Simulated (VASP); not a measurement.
# Ta2SiO3 in VASP: a series of runs

Runs on Ta2SiO3. Level: PBE. Tasks: relaxation of cell and atoms, single point.

All numbers are computed with VASP 6.6.1; they aren't measurements. Logs are shortened: lines on timing, memory, paths and dates and some standing lists are left out, and cuts for length are marked.

## 1. The cell of the first run

It takes space group P4/mmm (No. 123, tetragonal). Conventional cell: a = 3.908 Å, b = 3.908 Å, c = 5.558 Å, α = 90.00°, β = 90.00°, γ = 90.00°. Within 3.6 Å of Ta (site symmetry 4/mmm) lie 12 O at 2.76 to 3.40 Å and 2 Ta at 2.78 Å. Within 2.6 Å of Ta (site symmetry 4/mmm) lie 4 O at 1.95 Å. Si (site symmetry 4/mmm) has 4 O at 1.95 Å within 2.6 Å. Within 2.6 Å of O (site symmetry mmm) lie 2 Ta at 1.95 Å and 2 Si at 1.95 Å. O (site symmetry 4/mmm) has 4 Ta at 2.76 Å and 2 Si at 2.78 Å and 8 O at 3.40 Å within 3.6 Å.

The cell was generated, and may not be a known phase.

## 2. Relaxation of cell and atoms, PBE

Input file INCAR:

```
  PREC = Accurate
  ENCUT = 600
  EDIFF = 1E-7
  ISMEAR = 0
  SIGMA = 0.15
  LREAL = F
  LASPH = T
  NELM = 120
  ALGO = Normal
  ISIF = 3
  LWAVE = F
  LCHARG = F
  GGA = PE
  IBRION = 2
  NSW = 36
  EDIFFG = -0.08
  GGA_COMPAT = F
  NELMIN = 4
```

Input file KPOINTS:

```
regular mesh
0
Gamma
  3 3 2
```

Input file POSCAR:

```
Ta2SiO3
1.0
    3.9080263800      0.0000000000      0.0000000000
    0.0000000000      3.9080263800      0.0000000000
    0.0000000000      0.0000000000      5.5583930500
Ta Si O
2 1 3
Direct
    0.5000000000      0.5000000000      0.0000000000
    0.5000000000      0.5000000000      0.5000000000
    0.0000000000      0.0000000000      0.5000000000
    0.5000000000      0.0000000000      0.5000000000
    0.0000000000      0.5000000000      0.5000000000
    0.0000000000      0.0000000000      0.0000000000
```

Potentials or basis: VASP PAW PBE potentials, release 64 (Ta_pv, Si, O).

Started as:

```sh
$ cat potpaw_PBE.64/Ta_pv/POTCAR potpaw_PBE.64/Si/POTCAR potpaw_PBE.64/O/POTCAR > POTCAR
$ mpirun -np 1 vasp_std > vasp.out
```

OUTCAR:

```text
PREC = Accurate
   ENCUT = 600
   EDIFF = 1E-7
   ISMEAR = 0
   LREAL = F
   LASPH = T
   NELM = 120
   ISIF = 3
   GGA = PE
   IBRION = 2
   NSW = 36
   EDIFFG = -0.08
   NELMIN = 4

 ion  position               nearest neighbor table
   1  0.500  0.500  0.000-   6 2.76   6 2.76   6 2.76   6 2.76   2 2.78   2 2.78
   2  0.500  0.500  0.500-   4 1.95   5 1.95   4 1.95   5 1.95   3 2.76   3 2.76   3 2.76   3 2.76
                             1 2.78   1 2.78
   3  0.000  0.000  0.500-   4 1.95   5 1.95   5 1.95   4 1.95   2 2.76   2 2.76   2 2.76   2 2.76

   4  0.500  0.000  0.500-   2 1.95   3 1.95   2 1.95   3 1.95
   5  0.000  0.500  0.500-   2 1.95   3 1.95   3 1.95   2 1.95
   6  0.000  0.000  0.000-   1 2.76   1 2.76   1 2.76   1 2.76

  LATTYP: Found a simple tetragonal cell.
 ALAT       =     3.9080263800
 C/A-ratio  =     1.4223018244

  Lattice vectors:

 A1 = (   3.9080263800,   0.0000000000,   0.0000000000)
 A2 = (   0.0000000000,   3.9080263800,   0.0000000000)
 A3 = (   0.0000000000,   0.0000000000,   5.5583930500)

Analysis of symmetry for initial positions (statically):
=====================================================================
 Subroutine PRICEL returns:
 Original cell was already a primitive cell.

 Routine SETGRP: Setting up the symmetry group for a
 simple tetragonal supercell.

 Subroutine GETGRP returns: Found 16 space group operations
 (whereof 16 operations were pure point group operations)
 out of a pool of 16 trial point group operations.

The static configuration has the point symmetry D_4h.

Analysis of symmetry for dynamics (positions and initial velocities):
=====================================================================
 Subroutine PRICEL returns:
 Original cell was already a primitive cell.

 Routine SETGRP: Setting up the symmetry group for a
 simple tetragonal supercell.

 Subroutine GETGRP returns: Found 16 space group operations
 (whereof 16 operations were pure point group operations)
 out of a pool of 16 trial point group operations.

The dynamic configuration has the point symmetry D_4h.

 Subroutine INISYM returns: Found 16 space group operations
 (whereof 16 operations are pure point group operations),
 and found     1 'primitive' translations

----------------------------------------------------------------------------------------

                                     Primitive cell

  volume of cell :      84.8915

  direct lattice vectors                    reciprocal lattice vectors
     3.908026380  0.000000000  0.000000000     0.255883636  0.000000000  0.000000000
     0.000000000  3.908026380  0.000000000     0.000000000  0.255883636  0.000000000
     0.000000000  0.000000000  5.558393050     0.000000000  0.000000000  0.179908112

  length of vectors
     3.908026380  3.908026380  5.558393050     0.255883636  0.255883636  0.179908112

  position of ions in fractional coordinates (direct lattice)
     0.500000000  0.500000000  0.000000000
     0.500000000  0.500000000  0.500000000
     0.000000000  0.000000000  0.500000000
     0.500000000  0.000000000  0.500000000
     0.000000000  0.500000000  0.500000000
     0.000000000  0.000000000  0.000000000

  ion indices of the primitive-cell ions
   primitive index   ion index
                 1           1
                 2           2
                 3           3
                 4           4
                 5           5
                 6           6

----------------------------------------------------------------------------------------

 KPOINTS: regular mesh

Automatic generation of k-mesh.
 Grid dimensions read from file:
 generate k-points for:    3    3    2

 Generating k-lattice:

  Cartesian coordinates                     Fractional coordinates (reciprocal lattice)
     0.085294545  0.000000000  0.000000000     0.333333333  0.000000000  0.000000000
     0.000000000  0.085294545  0.000000000     0.000000000  0.333333333  0.000000000
     0.000000000  0.000000000  0.089954056     0.000000000  0.000000000  0.500000000

  Length of vectors
     0.085294545  0.085294545  0.089954056

  Shift w.r.t. Gamma in fractional coordinates (k-lattice)
     0.000000000  0.000000000  0.000000000

 Subroutine IBZKPT returns following result:
 ===========================================

 Found      6 irreducible k-points:

 Following reciprocal coordinates:
            Coordinates               Weight
  0.000000  0.000000  0.000000      1.000000
  0.333333  0.000000  0.000000      4.000000
  0.333333  0.333333  0.000000      4.000000
  0.000000  0.000000  0.500000      1.000000
  0.333333  0.000000  0.500000      4.000000
  0.333333  0.333333  0.500000      4.000000
   k-points           NKPTS =      6   k-points in BZ     NKDIM =      6   number of bands    NBANDS=     26
   number of dos      NEDOS =    301   number of ions     NIONS =      6
   total plane-waves  NPLWV =  49152
   dimension x,y,z NGX =    32 NGY =   32 NGZ =   48
   dimension x,y,z NGXF=    64 NGYF=   64 NGZF=   96
   ions per type =               2   1   3
   NGX,Y,Z   is equivalent  to a cutoff of  13.61, 13.61, 14.36 a.u.
   NGXF,Y,Z  is equivalent  to a cutoff of  27.23, 27.23, 28.71 a.u.
 SYSTEM =  unknown system
   PREC   = accura    normal or accurate (medium, high low for compatibility)
   ISTART =      0    job   : 0-new  1-cont  2-samecut
   ICHARG =      2    charge: 1-file 2-atom 10-const
   ISPIN  =      1    spin polarized calculation?
   LNONCOLLINEAR =      F non collinear calculations
   LSORBIT =      F    spin-orbit coupling
   LASPH  =      T    aspherical Exc in radial PAW
   ENCUT  =  600.0 eV  44.10 Ry    6.64 a.u.   7.81  7.81 11.10*2*pi/ulx,y,z
   NELM   =    120;   NELMIN=  4; NELMDL= -5     # of ELM steps
   EDIFF  = 0.1E-06   stopping-criterion for ELM
   LREAL  =      F    real-space projection
   EDIFFG = -.8E-01   stopping-criterion for IOM
   NSW    =     36    number of steps for IOM
   IBRION =      2    ionic relax: 0-MD 1-quasi-New 2-CG
   NFREE  =      1    steps in history (QN), initial steepest desc. (CG)
   ISIF   =      3    stress and relaxation
   ISYM   =      2    0-nonsym 1-usesym 2-fastsym
   POTIM  = 0.5000    time-step for ionic-motion
   TEBEG  =    0.0;   TEEND  =   0.0 temperature during run
   PSTRESS=    0.0 pullay stress
   NELECT =      44.0000    total number of electrons
   NUPDOWN=      -1.0000    fix difference up-down
   EMIN   =  10.00;   EMAX   =-10.00  energy-range for DOS
   EFERMI =   0.00;   METHOD = LEGACY
   ISMEAR =     0;   SIGMA  =   0.15  broadening in eV -4-tet -1-fermi 0-gaus
   EFERMI_NEDOS =   21; number of points for ismear=-14 and -15
   IALGO  =     38    algorithm
   IMIX   =      4    mixing-type and parameters
     AMIX     =   0.40;   BMIX     =  1.00
     AMIX_MAG =   1.60;   BMIX_MAG =  1.00
  volume/ion in A,a.u.               =      14.15        95.48
  Fermi-wavevector in a.u.,A,eV,Ry     =   1.315036  2.485058 23.528823  1.729320
  Thomas-Fermi vector in A             =   2.445247
   LORBIT       =      0    0 simple, 1 ext, 2 COOP (PROOUT), +10 PAW based schemes
   GGA     = PE    functional components
   LHFCALC =     F    Hartree Fock is set to
   AEXX    =    0.0000 exact exchange contribution
   IVDW    =     0    specifies the selected vdW correction
   LEPSILON=     F    determine dielectric tensor
   LRPA    =     F    only Hartree local field effects (RPA)
 conjugate gradient relaxation of ions
 non-spin polarized calculation
 Gauss-broadening in eV      SIGMA  =   0.15
  energy-cutoff  :      600.00
  volume of cell :       84.89
 maximum number of plane-waves:      2854
 NGX is ok and might be reduce to    32

--------------------------------------- Ionic step        1  -------------------------------------------

 number of electron      43.9999997 magnetization

 Free energy of the ion-electron system (eV)
  ---------------------------------------------------
  ext. energy  EPLUGINS =         0.00000000
  ---------------------------------------------------
  free energy    TOTEN  =       -43.18797009 eV

  energy without entropy =      -43.07468263  energy(sigma->0) =      -43.13132636

 E-fermi :   5.6086     XC(G=0): -11.0649

 val. band max:        5.5994378738   @ k =   0.3333   0.0000   0.0000
 cond. band min:       5.6136365000   @ k =   0.3333   0.3333   0.5000
 fundamental gap:      0.0141986262
 Fermi energy:         5.6086158638

 k-point     1 :       0.0000    0.0000    0.0000
  band No.  band energies     occupation
      1     -30.2797      2.00000
      2     -30.2797      2.00000
      3     -29.8751      2.00000
      4     -29.8751      2.00000
      5     -29.7980      2.00000
      6     -28.6736      2.00000
[... 18 lines left out ...]
     25       5.0696      2.00000
     26       6.4979      0.00000
[... 165 lines left out ...]
 POSITION                                       TOTAL-FORCE (eV/Angst)
 -----------------------------------------------------------------------------------
      1.95401      1.95401      0.00000         0.000000      0.000000      0.000000
      1.95401      1.95401      2.77920         0.000000      0.000000      0.000000
      0.00000      0.00000      2.77920         0.000000      0.000000      0.000000
      1.95401      0.00000      2.77920         0.000000      0.000000      0.000000
      0.00000      1.95401      2.77920         0.000000      0.000000      0.000000
      0.00000      0.00000      0.00000         0.000000      0.000000      0.000000
 -----------------------------------------------------------------------------------
    total drift:                                0.000000     -0.000000     -0.000000

  FREE ENERGIE OF THE ION-ELECTRON SYSTEM (eV)
  ---------------------------------------------------
  free  energy   TOTEN  =       -43.1879700886 eV

  energy  without entropy=      -43.0746826256  energy(sigma->0) =      -43.13132636

--------------------------------------- Ionic step        2  -------------------------------------------

 number of electron      43.9999992 magnetization

 E-fermi :   3.4440     XC(G=0):  -9.9913

 val. band max:        3.3665324368   @ k =   0.3333   0.3333   0.5000
 cond. band min:       3.5695411645   @ k =   0.3333   0.3333   0.5000
 fundamental gap:      0.2030087278
 Fermi energy:         3.4439966359

 k-point     1 :       0.0000    0.0000    0.0000
  band No.  band energies     occupation
      1     -32.6994      2.00000
      2     -32.6994      2.00000
      3     -32.2955      2.00000
      4     -32.2955      2.00000
      5     -32.1317      2.00000
      6     -31.4144      2.00000
[... 18 lines left out ...]
     25       2.8474      2.00000
     26       4.0732      0.00000
[... 285 lines left out ...]
 POSITION                                       TOTAL-FORCE (eV/Angst)
 -----------------------------------------------------------------------------------
      2.04380      2.04380      0.00000         0.000000     -0.000000      0.000000
      2.04380      2.04380      2.82454        -0.000000      0.000000      0.000000
      0.00000     -0.00000      2.82454         0.000000     -0.000000      0.000000
      2.04380     -0.00000      2.82454         0.000000     -0.000000      0.000000
      0.00000      2.04380      2.82454        -0.000000      0.000000      0.000000
      0.00000      0.00000      0.00000         0.000000     -0.000000      0.000000
 -----------------------------------------------------------------------------------
    total drift:                                0.000000     -0.000000     -0.000000

  FREE ENERGIE OF THE ION-ELECTRON SYSTEM (eV)
  ---------------------------------------------------
  free  energy   TOTEN  =       -43.7767516301 eV

  energy  without entropy=      -43.6942621143  energy(sigma->0) =      -43.73550687

--------------------------------------- Ionic step        6  -------------------------------------------

 number of electron      44.0000019 magnetization

 Free energy of the ion-electron system (eV)
  ---------------------------------------------------
  ext. energy  EPLUGINS =         0.00000000
  ---------------------------------------------------
  free energy    TOTEN  =       -43.78111115 eV

  energy without entropy =      -43.69534769  energy(sigma->0) =      -43.73822942

 E-fermi :   4.5184     XC(G=0): -10.5295

 val. band max:        4.4743388458   @ k =   0.3333   0.0000   0.0000
 cond. band min:       4.5735596738   @ k =   0.0000   0.0000   0.5000
 fundamental gap:      0.0992208280
 Fermi energy:         4.5183742252

 k-point     1 :       0.0000    0.0000    0.0000
  band No.  band energies     occupation
      1     -31.5155      2.00000
      2     -31.5155      2.00000
      3     -31.0763      2.00000
      4     -31.0763      2.00000
      5     -30.9550      2.00000
      6     -30.0895      2.00000
[... 18 lines left out ...]
     25       3.9368      2.00000
     26       5.2613      0.00000
[... 165 lines left out ...]
 POSITION                                       TOTAL-FORCE (eV/Angst)
 -----------------------------------------------------------------------------------
      2.04202      2.04202      5.68499        -0.000000      0.000000      0.000000
      2.04202      2.04202      2.84249        -0.000000      0.000000      0.000000
      0.00000      4.08404      2.84249         0.000000     -0.000000      0.000000
      2.04202      4.08404      2.84249        -0.000000      0.000000      0.000000
      4.08404      2.04202      2.84249         0.000000     -0.000000      0.000000
      0.00000      4.08404      5.68499         0.000000     -0.000000      0.000000
 -----------------------------------------------------------------------------------
    total drift:                                0.000000     -0.000000     -0.000000

  FREE ENERGIE OF THE ION-ELECTRON SYSTEM (eV)
  ---------------------------------------------------
  free  energy   TOTEN  =       -43.7811111497 eV

  energy  without entropy=      -43.6953476935  energy(sigma->0) =      -43.73822942

 reached required accuracy - stopping structural energy minimisation
```

Wall time 2.8 min (1 thread of Intel Xeon 8481C, shared host); peak memory 0.23 GiB.

Results:

```yaml
Free_energy: -43.7811 eV
Relaxed_volume: 15.80 Å³/atom
Relaxed_cell: a = 4.084 Å, b = 4.084 Å, c = 5.685 Å, α = 90.00°, β = 90.00°, γ = 90.00°
Space_group_after_relaxing_to_0.1_Å: P4/mmm (No. 123)
Energy_gained_by_relaxing: 98.9 meV/atom
Ionic_steps: 6
Pressure_after_relaxing: 0.3 GPa
Band_gap_on_the_k_mesh: zero (bands 22 and 23 overlap by 1.26 eV)
```

Stress tensor (GPa, compression positive):
```
0.13 0.00 0.00
0.00 0.13 0.00
0.00 0.00 0.76
```

The path:
```csv
step,energy change (eV),largest force (eV/Å),pressure (GPa),volume (Å³)
1,0.0000,0.0000,18.57,84.89
2,0.0243,0.0000,-12.72,106.54
3,-0.5886,0.0000,-0.04,94.81
4,-0.5889,0.0000,0.28,94.59
5,-0.5888,0.0000,0.57,94.39
6,-0.5931,0.0000,0.34,94.82
```

Final structure:
```
CELL_PARAMETERS angstrom
4.08404 0.00000 0.00000
0.00000 4.08404 0.00000
0.00000 0.00000 5.68499
ATOMIC_POSITIONS crystal
Ta 0.50000 0.50000 0.00000
Ta 0.50000 0.50000 0.50000
Si 0.00000 0.00000 0.50000
O 0.50000 0.00000 0.50000
O 0.00000 0.50000 0.50000
O 0.00000 0.00000 0.00000
```

Caveat: the k points lie up to 0.55 Å⁻¹ apart in the final cell, too coarse for converged energies and pressures of a metal; spin-orbit coupling is left out, which moves the levels of the heavy elements.

(Part 1 of 2 ends here.)

The gap in the log of VASP goes by the Fermi energy; the results here count the filled bands.